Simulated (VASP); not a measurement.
Runs of VASP 6.6.1 on AlIn. The structure is that of space group P6/mmm (No. 191), or close to it. The cells are those of the table. 

| cell | k mesh | gap on the mesh (eV) | pressure (GPa) |
| --- | --- | --- | --- |
| a = 3.034, b = 3.034, c = 5.789 Å, angles 90.0, 90.0, 120.0°, 2 atoms | 10 × 10 × 5 | none | 0.9 |
| a = 3.054, b = 3.054, c = 5.770 Å, angles 90.0, 90.0, 120.0°, 2 atoms | 8 × 8 × 4 | none | 0.5 |
| a = 3.054, b = 3.054, c = 5.828 Å, angles 90.0, 90.0, 120.0°, 2 atoms | 8 × 8 × 4 | none | 0.0 |
| a = 3.054, b = 3.054, c = 5.828 Å, angles 90.0, 90.0, 120.0°, 2 atoms | 10 × 10 × 5 | none | -0.1 |
| a = 2.992, b = 2.992, c = 5.709 Å, angles 90.0, 90.0, 120.0°, 2 atoms | 10 × 10 × 5 | none | (a) |
| a = 3.054, b = 3.054, c = 5.828 Å, angles 90.0, 90.0, 120.0°, 2 atoms | 6 × 6 × 3 | none | 0.0 |

Alike in all rows: task single point; level PBE; potentials or basis VASP PAW PBE potentials, release 64 (Al, In_d); no spin polarisation; cutoff (eV) 520; smearing fermi-dirac 0.05 eV.

**Question.** Fill in the values left out.

**Answer.** (a) 3.3.

Caveats: some runs use coarse meshes; spin-orbit coupling is left out, which moves the levels of the heavy elements.

A k mesh can miss the band edges, and the runs leave out spin-orbit coupling on In.

A gap of «none» marks levels without a gap at the run's occupations.

Timing: 6 timed runs behind this (PBE single point; inputs of 2 atoms) took 7 s to 4.8 min of wall time each (median 13 s), on one MPI rank of various AMD EPYC and Intel Xeon processors. Launch command: `mpirun -np 1 vasp_std > vasp.out`. The hosts were shared, so the times are rough.
